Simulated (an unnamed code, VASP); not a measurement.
**InAs: VASP beside the unnamed code**

File POSCAR:

```
InAs
1.0
    0.0000000000      3.0087716161      3.0087716161
    3.0087716161      0.0000000000      3.0087716161
    3.0087716161      3.0087716161      0.0000000000
In As
1 1
Direct
    0.0000000000      0.0000000000      0.0000000000
    0.2500000000      0.2500000000      0.2500000000
```

INCAR.step1

```
PREC = Accurate
ENCUT = 520
EDIFF = 1E-5
ISMEAR = -1
SIGMA = 0.02
LREAL = F
LASPH = T
NELM = 100
ALGO = Normal
ISIF = 2
LWAVE = T
GGA = PE
NBANDS = 16
```

The input INCAR.step2:

```
PREC = Accurate
ENCUT = 520
EDIFF = 1E-6
ISMEAR = -1
SIGMA = 0.02
LREAL = F
LASPH = T
NELM = 100
ALGO = Normal
ISIF = 2
LWAVE = F
LCHARG = T
GGA = PE
LHFCALC = T
HFSCREEN = 0.2079
PRECFOCK = Normal
LELF = T
LVHAR = T
ISTART = 1
NBANDS = 16
```

KPOINTS

```
regular mesh
0
Gamma
  6 6 6
```

Input for the unnamed code:

```yaml
crystal:
  lattice:
    - [0.0, 3.0087716161, 3.0087716161]
    - [3.0087716161, 0.0, 3.0087716161]
    - [3.0087716161, 3.0087716161, 0.0]
  atoms:
    - { symbol: In, position: [0.0, 0.0, 0.0] }
    - { symbol: As, position: [0.25, 0.25, 0.25] }
kpoints:
  mp_grid: { grid: [6, 6, 6] }
  band_path:
    path:
      - [0.0, 0.0, 0.0]
      - [-0.5, -0.5, 0.0]
      - [-0.375, -0.375, 0.25]
      - [-0.375, 0.0, 0.375]
      - [0.0, 0.0, 0.5]
      - [-0.5, -0.25, 0.25]
    npoints: 1
hamiltonian:
  xc: hse06
scf:
  occupations: { method: fermi_dirac, width: 0.02 }
  n_extra_bands: 4
output:
  forces: true
  stress: true
  eigenvalues: true
```

Change from the starting cell: hydrostatic strain -1.5%.

Alike in both runs: task single point; functional HSE06; k mesh 6 × 6 × 6; occupations fermi-dirac, width 0.02 eV; no spin polarisation.

```csv
,VASP,unnamed code
version,VASP 6.6.1,unnamed code
potentials or method,"VASP PAW PBE potentials, release 64 (In_d, As)","plane waves, PAW"
plane-wave cutoff (eV),520,420
valence electrons in the cell,18,28
```

|  | VASP | unnamed code | unnamed code less VASP |
| --- | --- | --- | --- |
| pressure (GPa) | 2.7 | 2.9 | +0.21 |

With one functional, cell and mesh, what is left measures potentials, basis and numerics. VASP's potentials hold 18 valence electrons a cell and the unnamed code's 28, so a difference there can come from the potentials and not from the codes. The unnamed code's warnings: stress exchange threshold loose, stress scf threshold loose.
